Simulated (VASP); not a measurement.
A run of VASP 6.6.1 is set up as follows.

Contents of INCAR:

```
SYSTEM = Ag
PREC = Accurate ; ENCUT = 500
EDIFF = 1E-7 ; ISMEAR = -1
SIGMA = 0.05 ; LREAL = .FALSE.
LASPH = .TRUE. ; NELM = 120
ALGO = Normal ; ISIF = 3
LWAVE = .FALSE. ; LCHARG = .FALSE.
LDIPOL = .TRUE. ; IDIPOL = 3
DIPOL = 0.5 0.5 0.462 ; GGA = PE
IBRION = 2 ; NSW = 32
EDIFFG = -0.01 ; GGA_COMPAT = .FALSE.
NELMIN = 4 ; NELMDL = -8
```

The input KPOINTS:

```
Automatic mesh
0
G
  12 12 1
  0 0 0
```

Contents of POSCAR:

```
Ag
1.0
    2.7971066070      0.0000000000      0.0000000000
   -1.3985533035      2.4223653788      0.0000000000
    0.0000000000      0.0000000000     23.8000000000
Ag
1
Direct
    0.0000000000      0.0000000000      0.4621848740
```

Potentials or basis: VASP PAW PBE potentials, release 64 (Ag).

The run is started by

```console
$ cat potpaw_PBE.64/Ag/POTCAR > POTCAR
$ mpirun -np 1 vasp_std > vasp.out
```

Predict the relaxed cell.

a = 2.795 Å, b = 2.795 Å, c = 23.797 Å, α = 90.00°, β = 90.00°, γ = 120.00°.

Estimate the space group after relaxing (to 0.1 Å).

P6/mmm (No. 191).

Predict the band gap on the k mesh.

zero (an odd number of electrons rules out a gap without spin polarisation).

Final structure:
```yaml
crystal:
  lattice:
    - [2.79480, 0.00000, 0.00000]
    - [-1.39740, 2.42036, 0.00000]
    - [0.00000, 0.00000, 23.79696]
  atoms:
    - { symbol: Ag, position: [0.00000, 0.00000, 0.46218] }
```

Run time: the PBE cell relaxation behind this took 2.6 min of wall time on one MPI rank of Intel Xeon 8481C. The host was shared with other jobs.
